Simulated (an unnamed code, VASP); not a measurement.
# One calculation of NaF, two programs

```
Na F
1.0
     0.00000    2.31037    2.31037
     2.31037    0.00000    2.31037
     2.31037    2.31037    0.00000
Na F
1 1
Direct
  0.00000 0.00000 0.00000
  0.50000 0.50000 0.50000
```

Alike in both runs: task single point; functional r2SCAN; dispersion rVV10; k mesh 8 × 8 × 8; occupations gaussian, width 0.05 eV; no spin polarisation.

|  | VASP | unnamed code |
| --- | --- | --- |
| version | VASP 6.6.1 | unnamed code |
| potentials or method | VASP PAW PBE potentials, release 64 (Na_pv, F) | scalar-relativistic, plane waves, PAW |
| plane-wave cutoff (eV) | 660 | 500 |
| valence electrons in the cell | 14 | 16 |

VASP gave:

- gap on the k mesh at the Fermi level (eV): 7.14
- least direct gap on the mesh (eV): 7.14
- pressure (GPa): -2.6

What did the unnamed code give for the same quantities?

gap on the k mesh at the Fermi level (eV): 7.10; least direct gap on the mesh (eV): 7.10; pressure (GPa): -1.7.

VASP's potentials were made for PBE, not for r2SCAN. VASP's potentials hold 14 valence electrons a cell and the unnamed code's 16, so a difference there can come from the potentials and not from the codes.

Run times:

|  | VASP | unnamed code |
| --- | --- | --- |
| wall time | not given | 0.86 s |
| run on | 1 core | 4 threads |
| processor | Intel Xeon 8481C | Arm Neoverse V1 |
| launch command | `mpirun -np 1 vasp_std > vasp.out` | `dft run input.yaml --threads 4 --pin off --max-ram 8192MiB --backend cpu --events-out ev --progress --plain --runs-dir out` |

Each time is that of a single run on a shared host, so it is rough. A time includes anything else that the run computed. The unnamed code was a development build. These times show the scale of the cost.
